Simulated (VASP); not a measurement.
A run of VASP 6.6.1:

INCAR

```
SYSTEM = WAu
ALGO = Normal ; EDIFF = 1E-6
ENCUT = 540 ; GGA_COMPAT = .False.
ISIF = 2 ; ISMEAR = 0
LASPH = .True. ; LCHARG = .True.
LELF = .True. ; LREAL = .False.
LVHAR = .True. ; LWAVE = .False.
NBANDS = 24 ; NELM = 120
PREC = Accurate ; SIGMA = 0.05
```

KPOINTS

```
k-points
0
Gamma
  8 8 8
  0 0 0
```

The input POSCAR:

```
WAu
1.0
    0.0000000000      2.7479792600      2.7479792600
    2.7479792600      0.0000000000      2.7479792600
    2.7479792600      2.7479792600      0.0000000000
W Au
1 1
Direct
    0.0038740000     -0.0029770000     -0.0070910000
    0.7383630000      0.7513000000      0.7580640000
```

Potentials or basis: VASP PAW LDA potentials, release 64 (W_sv, Au_sv_GW).

Launch:

```sh
$ cat potpaw_LDA.64/W_sv/POTCAR potpaw_LDA.64/Au_sv_GW/POTCAR > POTCAR
$ mpirun -np 1 vasp_std > vasp.out
```

Hardware: 1 thread of Intel(R) Xeon(R) Platinum 8488C (Sapphire Rapids) (shared host).

How long does it take, and how much memory?

Wall time 5.6 min on 1 thread of Intel(R) Xeon(R) Platinum 8488C (Sapphire Rapids), on a shared host, peak memory 0.39 GiB. Counts: scf iterations 13, k points 260.
